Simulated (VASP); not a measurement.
## Li2AlO: single point with PBE

The system is Li2AlO.

```
CELL_PARAMETERS angstrom
3.04593 0.00000 0.00000
-1.52296 2.63785 0.00000
0.00000 0.00000 12.22576
ATOMIC_POSITIONS crystal
Li 0.66667 0.33333 0.94179
Li 0.00000 0.00000 0.82525
Li 0.33333 0.66667 0.05821
Li 0.00000 0.00000 0.17475
Al 0.33333 0.66667 0.40816
Al 0.66667 0.33333 0.59184
O 0.33333 0.66667 0.88640
O 0.66667 0.33333 0.11360
```

```yaml
Program: VASP 6.6.1
Task: single point
Functional: PBE
Potentials_or_basis: VASP PAW PBE potentials, release 64 (Li_sv, Al, O)
Cutoff: 750 eV
k_mesh: 6 × 6 × 2
Occupations: gaussian, width 0.2 eV
Spin: no spin polarisation
```

| Property | Result |
| --- | --- |
| Pressure | 0.0 GPa |
| Largest force | 0.036 eV/Å |
| Band gap on the k mesh | zero (bands 15 and 16 overlap by 0.73 eV) |

Forces on the atoms (eV/Å):
```
Li   0.000  0.000  0.023
Li   0.000  0.000 -0.036
Li   0.000  0.000 -0.023
Li   0.000  0.000  0.036
Al   0.000  0.000  0.000
Al   0.000  0.000  0.000
O    0.000  0.000 -0.017
O    0.000  0.000  0.017
```

Stress tensor (GPa, compression positive):
```
-0.11  0.00  0.00
 0.00 -0.11  0.00
 0.00  0.00  0.35
```

Levels at points of the mesh, in eV from the Fermi level:
```tsv
k point	band 13	band 14	band 15	band 16	band 17	band 18
(0.00, 0.00, 0.00)	-0.28	-0.12	-0.12	2.72	5.62	7.74
(0.50, 0.00, 0.00)	-1.16	-0.88	-0.87	-0.62	2.53	3.14
(0.00, 0.00, 0.50)	-0.28	-0.12	-0.12	2.37	6.30	6.99
(0.50, 0.00, 0.50)	-1.10	-0.88	-0.76	-0.71	2.46	3.14
```

Run time: 66 s on 1 thread of Intel Xeon 8481C, on a shared host, peak memory 0.29 GiB.

Caveat: the k points lie up to 0.40 Å⁻¹ apart, too coarse for converged energies and pressures of a metal.
